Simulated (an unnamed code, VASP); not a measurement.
**ZrS2: VASP beside the unnamed code**

Contents of POSCAR:

```
ZrS2
1.0
    3.7478870667      0.0000000000      0.0000000000
   -1.8739435333      3.2457654103      0.0000000000
    0.0000000000      0.0000000000      5.7982877114
Zr S
1 2
Direct
    0.0000000000      0.0000000000      0.0000000000
    0.3333333333      0.6666666667      0.2427972949
    0.6666666667      0.3333333333      0.7572027051
```

The input INCAR.step1:

```
PREC = Accurate ; ENCUT = 400
EDIFF = 1E-5 ; ISMEAR = 0
SIGMA = 0.01 ; LREAL = F
LASPH = T ; NELM = 120
ALGO = Normal ; ISIF = 2
LWAVE = T ; NBANDS = 19
GGA = PE ; GGA_COMPAT = F
```

File INCAR.step2:

```
PREC = Accurate ; ENCUT = 400
EDIFF = 1E-6 ; ISMEAR = 0
SIGMA = 0.01 ; LREAL = F
LASPH = T ; NELM = 120
ALGO = Normal ; ISIF = 2
LWAVE = F ; LCHARG = T
GGA = PE ; LHFCALC = T
HFSCREEN = 0.2079 ; PRECFOCK = Normal
LELF = T ; LVHAR = T
NBANDS = 19 ; ISTART = 1
GGA_COMPAT = F
```

File KPOINTS:

```
regular mesh
0
Gamma
  6 6 4
```

Input for the unnamed code:

```yaml
crystal:
  lattice:
    - [3.7478870667, 0.0, 0.0]
    - [-1.8739435333, 3.2457654103, 0.0]
    - [0.0, 0.0, 5.7982877114]
  atoms:
    - { symbol: Zr, position: [0.0, 0.0, 0.0] }
    - { symbol: S, position: [0.3333333333, 0.6666666667, 0.2427972949] }
    - { symbol: S, position: [0.6666666667, 0.3333333333, 0.7572027051] }
kpoints:
  mp_grid: { grid: [6, 6, 4] }
  band_path:
    path:
      - [0.0, 0.0, 0.0]
      - [0.5, 0.0, 0.0]
      - [0.3333333333, 0.3333333333, 0.0]
      - [0.0, 0.0, 0.5]
      - [0.5, 0.0, 0.5]
      - [0.3333333333, 0.3333333333, 0.5]
      - [-0.067708, 0.03125, 0.0]
      - [0.0, 0.5, 0.5]
    npoints: 1
hamiltonian:
  xc: hse06
scf:
  occupations: { method: fixed }
  n_extra_bands: 4
output:
  forces: true
  stress: true
  eigenvalues: true
```

Change from the starting cell: epitaxial_xy strain +2.0%.

Alike in both runs: task single point; functional HSE06; k mesh 6 × 6 × 4; no spin polarisation.

|  | VASP | unnamed code |
| --- | --- | --- |
| version | VASP 6.6.1 | unnamed code |
| potentials or method | VASP PAW PBE potentials, release 64 (Zr_sv, S) | plane waves, PAW |
| plane-wave cutoff (eV) | 400 | 420 |
| occupations | gaussian, width 0.01 eV | fixed |
| valence electrons in the cell | 24 | 24 |

The unnamed code gave:

| Quantity | Value |
| --- | --- |
| gap on the k mesh at the Fermi level (eV) | 1.77 |
| pressure (GPa) | -2.0 |
| traceless stress, the component that is largest in VASP (GPa) | 2.51 |
| rms of the force components (eV/Å) | 0.088 |

Task: What did VASP give for the same quantities?

Result: gap on the k mesh at the Fermi level (eV): 1.77; pressure (GPa): -2.1; traceless stress, the component that is largest in VASP (GPa): 2.56; rms of the force components (eV/Å): 0.086.

Atom by atom the forces differ by 0.002 eV/Å (rms over components). The unnamed code's warnings: stress exchange threshold loose, stress scf threshold loose.

Time and hardware:

- unnamed code: 25 s of wall time on 1 NVIDIA H100 GPU, with 2 threads of an AMD EPYC 7R13 (Zen 3).

Each run was timed once on a shared host, so it is rough. A run may also have computed things that aren't shown. The unnamed code was a development build. These times show the scale of the cost.
